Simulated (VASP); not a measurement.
# K2BC2 (I4/mmm) in VASP: single point with PBE

Aim: the single point of K2BC2 with PBE.

All numbers are computed with VASP 6.6.1; they aren't measurements. Logs are shortened: lines on timing, memory, paths and dates and some standing lists are left out, and cuts for length are marked.

### Step 1. The cell of the first run

It takes space group I4/mmm (No. 139, tetragonal). Conventional cell: a = 3.872 Å, b = 3.872 Å, c = 12.425 Å, α = 90.00°, β = 90.00°, γ = 90.00°. Within 2.3 Å of B (site symmetry 4/mmm) lie 2 C at 1.72 Å. K (site symmetry 4mm) has 5 C at 2.60 to 2.74 Å and 4 B at 3.33 Å within 3.4 Å. Within 2.3 Å of C (site symmetry 4mm) lie 1 B at 1.72 Å.

### Step 2. Single point, PBE

INCAR reads:

```
PREC     = Accurate       # precision mode
ENCUT    = 520            # plane-wave cutoff, eV
EDIFF    = 1E-6           # SCF threshold, eV
ISMEAR   = -1             # smearing method
SIGMA    = 0.1            # smearing width, eV
LREAL    = False          # projectors in reciprocal space
LASPH    = True           # aspherical terms in the spheres
NELM     = 80             # most SCF steps
ALGO     = Normal         # electronic algorithm
ISIF     = 2              # what is computed and relaxed
LWAVE    = False          # write WAVECAR
LCHARG   = False          # write CHGCAR
GGA      = PE             # functional
NBANDS   = 22             # bands
```

KPOINTS reads:

```
regular mesh
0
Gamma
  9 9 9
```

POSCAR reads:

```
K2BC2
1.0
    0.0000000000      3.8715070000      0.0000000000
    3.8715070000      0.0000000000      0.0000000000
    1.9357530000      1.9357530000     -6.2125820000
B K C
1 2 2
Direct
    0.0000000000      0.0000000000      0.0000000000
    0.3475900000      0.3475900000      0.3048200000
    0.6524100000      0.6524100000      0.6951800000
    0.1381600000      0.1381600000      0.7236800000
    0.8618400000      0.8618400000      0.2763200000
```

Potentials or basis: VASP PAW PBE potentials, release 64 (B, K_sv, C).

Command:

```console
> cat potpaw_PBE.64/B/POTCAR potpaw_PBE.64/K_sv/POTCAR potpaw_PBE.64/C/POTCAR > POTCAR
> mpirun -np 1 vasp_std > vasp.out
```

OUTCAR:

```text
PREC = Accurate
   ENCUT = 520
   EDIFF = 1E-6
   ISMEAR = -1
   LREAL = False
   LASPH = True
   NELM = 80
   ISIF = 2
   GGA = PE

 ion  position               nearest neighbor table
   1  0.000  0.000  0.000-   4 1.72   5 1.72
   2  0.348  0.348  0.305-   4 2.60   5 2.74   5 2.74   5 2.74   5 2.74   3 3.66   3 3.66   3 3.66
                             3 3.66   3 3.79
   3  0.652  0.652  0.695-   5 2.60   4 2.74   4 2.74   4 2.74   4 2.74   2 3.66   2 3.66   2 3.66
                             2 3.66   2 3.79
   4  0.138  0.138  0.724-   1 1.72   2 2.60   3 2.74   3 2.74   3 2.74   3 2.74
   5  0.862  0.862  0.276-   1 1.72   3 2.60   2 2.74   2 2.74   2 2.74   2 2.74

  LATTYP: Found a body centered tetragonal cell.
 ALAT       =     3.8715070000
 C/A-ratio  =     3.2093869390

  Lattice vectors:

 A1 = (  -1.9357530000,   1.9357540000,   6.2125820000)
 A2 = (   1.9357540000,  -1.9357530000,   6.2125820000)
 A3 = (   1.9357530000,   1.9357530000,  -6.2125820000)

Analysis of symmetry for initial positions (statically):
=====================================================================
 Subroutine PRICEL returns:
 Original cell was already a primitive cell.

 Routine SETGRP: Setting up the symmetry group for a
 body centered tetragonal supercell.

 Subroutine GETGRP returns: Found 16 space group operations
 (whereof 16 operations were pure point group operations)
 out of a pool of 16 trial point group operations.

The static configuration has the point symmetry D_4h.

Analysis of symmetry for dynamics (positions and initial velocities):
=====================================================================
 Subroutine PRICEL returns:
 Original cell was already a primitive cell.

 Routine SETGRP: Setting up the symmetry group for a
 body centered tetragonal supercell.

 Subroutine GETGRP returns: Found 16 space group operations
 (whereof 16 operations were pure point group operations)
 out of a pool of 16 trial point group operations.

The dynamic configuration has the point symmetry D_4h.

 Subroutine INISYM returns: Found 16 space group operations
 (whereof 16 operations are pure point group operations),
 and found     1 'primitive' translations

----------------------------------------------------------------------------------------

                                     Primitive cell

  volume of cell :      93.1177

  direct lattice vectors                    reciprocal lattice vectors
     0.000000000  3.871507000  0.000000000     0.000000000  0.258297350  0.080481814
     3.871507000  0.000000000  0.000000000     0.258297350  0.000000000  0.080481814
     1.935753000  1.935753000 -6.212582000     0.000000000  0.000000000 -0.160963670

  length of vectors
     3.871507000  3.871507000  6.788995099     0.270545456  0.270545456  0.160963670

  position of ions in fractional coordinates (direct lattice)
     0.000000000  0.000000000  0.000000000
     0.347590000  0.347590000  0.304820000
     0.652410000  0.652410000  0.695180000
     0.138160000  0.138160000  0.723680000
     0.861840000  0.861840000  0.276320000

  ion indices of the primitive-cell ions
   primitive index   ion index
                 1           1
                 2           2
                 3           3
                 4           4
                 5           5

----------------------------------------------------------------------------------------

 KPOINTS: regular mesh

Automatic generation of k-mesh.
 Grid dimensions read from file:
 generate k-points for:    9    9    9

 Generating k-lattice:

  Cartesian coordinates                     Fractional coordinates (reciprocal lattice)
     0.000000000  0.028699706  0.008942424     0.111111111  0.000000000  0.000000000
     0.028699706  0.000000000  0.008942424     0.000000000  0.111111111  0.000000000
     0.000000000  0.000000000 -0.017884852     0.000000000  0.000000000  0.111111111

  Length of vectors
     0.030060606  0.030060606  0.017884852

  Shift w.r.t. Gamma in fractional coordinates (k-lattice)
     0.000000000  0.000000000  0.000000000

 Subroutine IBZKPT returns following result:
 ===========================================

 Found     75 irreducible k-points:

 Following reciprocal coordinates:
            Coordinates               Weight
  0.000000  0.000000  0.000000      1.000000
  0.111111  0.000000 -0.000000      8.000000
  0.222222  0.000000  0.000000      8.000000
  0.333333  0.000000  0.000000      8.000000
  0.444444  0.000000  0.000000      8.000000
  0.111111  0.111111 -0.000000      8.000000
[... 16 lines left out ...]
 -0.333333  0.333333  0.000000      4.000000
  0.444444  0.444444  0.000000      8.000000
 [... further k-points ...]
   k-points           NKPTS =     75   k-points in BZ     NKDIM =     75   number of bands    NBANDS=     22
   number of dos      NEDOS =    301   number of ions     NIONS =      5
   total plane-waves  NPLWV =  45000
   dimension x,y,z NGX =    30 NGY =   30 NGZ =   50
   dimension x,y,z NGXF=    60 NGYF=   60 NGZF=  100
   ions per type =               1   2   2
   NGX,Y,Z   is equivalent  to a cutoff of  12.88, 12.88, 12.24 a.u.
   NGXF,Y,Z  is equivalent  to a cutoff of  25.76, 25.76, 24.49 a.u.
 SYSTEM =  unknown system
   PREC   = accura    normal or accurate (medium, high low for compatibility)
   ISTART =      0    job   : 0-new  1-cont  2-samecut
   ICHARG =      2    charge: 1-file 2-atom 10-const
   ISPIN  =      1    spin polarized calculation?
   LNONCOLLINEAR =      F non collinear calculations
   LSORBIT =      F    spin-orbit coupling
   LASPH  =      T    aspherical Exc in radial PAW
   ENCUT  =  520.0 eV  38.22 Ry    6.18 a.u.   7.20  7.20 12.62*2*pi/ulx,y,z
   NELM   =     80;   NELMIN=  2; NELMDL= -5     # of ELM steps
   EDIFF  = 0.1E-05   stopping-criterion for ELM
   LREAL  =      F    real-space projection
   EDIFFG = 0.1E-04   stopping-criterion for IOM
   NSW    =      0    number of steps for IOM
   IBRION =     -1    ionic relax: 0-MD 1-quasi-New 2-CG
   NFREE  =      0    steps in history (QN), initial steepest desc. (CG)
   ISIF   =      2    stress and relaxation
   ISYM   =      2    0-nonsym 1-usesym 2-fastsym
   POTIM  = 0.5000    time-step for ionic-motion
   TEBEG  =    0.0;   TEEND  =   0.0 temperature during run
   PSTRESS=    0.0 pullay stress
   NELECT =      29.0000    total number of electrons
   NUPDOWN=      -1.0000    fix difference up-down
   EMIN   =  10.00;   EMAX   =-10.00  energy-range for DOS
   EFERMI =   0.00;   METHOD = LEGACY
   ISMEAR =    -1;   SIGMA  =   0.10  broadening in eV -4-tet -1-fermi 0-gaus
   EFERMI_NEDOS =   21; number of points for ismear=-14 and -15
   IALGO  =     38    algorithm
   IMIX   =      4    mixing-type and parameters
     AMIX     =   0.40;   BMIX     =  1.00
     AMIX_MAG =   1.60;   BMIX_MAG =  1.00
  volume/ion in A,a.u.               =      18.62       125.68
  Fermi-wavevector in a.u.,A,eV,Ry     =   1.109677  2.096986 16.753996  1.231384
  Thomas-Fermi vector in A             =   2.246220
   LORBIT       =      0    0 simple, 1 ext, 2 COOP (PROOUT), +10 PAW based schemes
   GGA     = PE    functional components
   LHFCALC =     F    Hartree Fock is set to
   AEXX    =    0.0000 exact exchange contribution
   IVDW    =     0    specifies the selected vdW correction
   LEPSILON=     F    determine dielectric tensor
   LRPA    =     F    only Hartree local field effects (RPA)
 non-spin polarized calculation
  energy-cutoff  :      520.00
  volume of cell :       93.12
 maximum number of plane-waves:      2522
 NGX is ok and might be reduce to    30

 number of electron      29.0000000 magnetization

 Free energy of the ion-electron system (eV)
  ---------------------------------------------------
  ext. energy  EPLUGINS =         0.00000000
  ---------------------------------------------------
  free energy    TOTEN  =       -19.69653132 eV

  energy without entropy =      -19.61087059  energy(sigma->0) =      -19.65370096

 E-fermi :   0.5991     XC(G=0):  -8.8004

 val. band max:        0.5574108802   @ k =   0.3333   0.3333   0.0000
 cond. band min:       0.6174681501   @ k =   0.3333   0.3333   0.1111
 fundamental gap:      0.0600572699
 Fermi energy:         0.5991119276

 k-point     1 :       0.0000    0.0000    0.0000
  band No.  band energies     occupation
      1     -28.2355      2.00000
      2     -28.1488      2.00000
      3     -12.0935      2.00000
      4     -11.7639      2.00000
      5     -11.7639      2.00000
      6     -11.6802      2.00000
[... 14 lines left out ...]
     21       6.3909      0.00000
     22       8.2205      0.00000

 k-point     2 :       0.1111    0.0000   -0.0000
  band No.  band energies     occupation
      1     -28.2304      2.00000
      2     -28.1489      2.00000
      3     -12.0897      2.00000
      4     -11.8877      2.00000
      5     -11.7530      2.00000
      6     -11.6916      2.00000
[... 14 lines left out ...]
     21       6.7297      0.00000
     22       8.4875      0.00000

 k-point     3 :       0.2222    0.0000    0.0000
  band No.  band energies     occupation
      1     -28.2166      2.00000
      2     -28.1499      2.00000
      3     -12.1231      2.00000
      4     -12.0810      2.00000
      5     -11.8080      2.00000
      6     -11.7234      2.00000
[... 14 lines left out ...]
     21       7.5385      0.00000
     22       8.5275      0.00000
[... 476 lines left out ...]
 k-point    23 :      -0.3333    0.3333    0.0000
  band No.  band energies     occupation
      1     -28.1756      2.00000
      2     -28.1458      2.00000
      3     -12.1835      2.00000
      4     -11.9950      2.00000
      5     -11.9939      2.00000
      6     -11.8270      2.00000
[... 14 lines left out ...]
     21       8.0017      0.00000
     22       9.4115      0.00000

 k-point    24 :       0.4444    0.4444    0.0000
  band No.  band energies     occupation
      1     -28.1561      2.00000
      2     -28.1475      2.00000
      3     -12.0912      2.00000
      4     -12.0845      2.00000
      5     -11.9366      2.00000
      6     -11.7924      2.00000
[... 14 lines left out ...]
     21       7.7826      0.00000
     22       8.6619      0.00000

 [... further k-points ...]

------------------------ aborting loop because EDIFF is reached ----------------------------------------

  FORCE on cell =-STRESS in cart. coord.  units (eV):
  Direction    XX          YY          ZZ          XY          YZ          ZX
  --------------------------------------------------------------------------------------
  -------------------------------------------------------------------------------------
  Total        5.1446146      5.1446146    -13.0046751     -0.0000000     -0.0000010     -0.0000010
  in kB       88.5179188     88.5179188   -223.7576319     -0.0000000     -0.0000180     -0.0000180
  external PRESSURE =     -15.5739314 kB  Pullay stress =       0.0000000 kB

 VOLUME and BASIS-vectors are now :
 -----------------------------------------------------------------------------
  energy-cutoff  :      520.00
  volume of cell :       93.12
      direct lattice vectors                 reciprocal lattice vectors
     0.000000000  3.871507000  0.000000000     0.000000000  0.258297350  0.080481814
     3.871507000  0.000000000  0.000000000     0.258297350  0.000000000  0.080481814
     1.935753000  1.935753000 -6.212582000     0.000000000  0.000000000 -0.160963670

 POSITION                                       TOTAL-FORCE (eV/Angst)
 -----------------------------------------------------------------------------------
      0.00000      0.00000      0.00000         0.000000      0.000000     -0.000000
      1.93575      1.93575     -1.89372         0.000000      0.000000      0.843427
      3.87151      3.87151     -4.31886        -0.000000     -0.000000     -0.843427
      1.93575      1.93575     -4.49592        -0.000001     -0.000001     -6.511441
      3.87151      3.87151     -1.71666         0.000001      0.000001      6.511441
 -----------------------------------------------------------------------------------
    total drift:                               -0.000000     -0.000000      0.000000

  FREE ENERGIE OF THE ION-ELECTRON SYSTEM (eV)
  ---------------------------------------------------
  free  energy   TOTEN  =       -19.6965313226 eV

  energy  without entropy=      -19.6108705919  energy(sigma->0) =      -19.65370096
```

It took 2.1 min on 1 thread of AMD EPYC 7R13 (Zen 3), shared host; peak memory 0.26 GiB.

What came out:

* Free energy: -19.6965 eV
* Pressure: -1.6 GPa
* Largest force: 6.511 eV/Å
* Band gap on the k mesh: zero (an odd number of electrons rules out a gap without spin polarisation)

Forces on the atoms (eV/Å):
```
B    0.000  0.000  0.000
K    0.000  0.000  0.843
K    0.000  0.000 -0.843
C    0.000  0.000 -6.511
C    0.000  0.000  6.511
```

Stress tensor (GPa, compression positive):
```
  8.85   0.00   0.00
  0.00   8.85   0.00
  0.00   0.00 -22.38
```

Levels at points of the mesh, in eV from the Fermi level:
```
           k point  band 10  band 11  band 12  band 13  band 14  band 15  band 16  band 17  band 18  band 19
(0.00, 0.00, 0.00)    -8.83    -3.25    -1.20    -0.19    -0.19     1.05     1.05     3.23     5.01     5.30
```

Caveat: the stress differs along the axes, from -22 to 9 GPa; an odd number of electrons without spin polarisation forces a metal; a magnetic or distorted state may lie lower.

The gap in the log of VASP goes by the Fermi energy; the results here count the filled bands.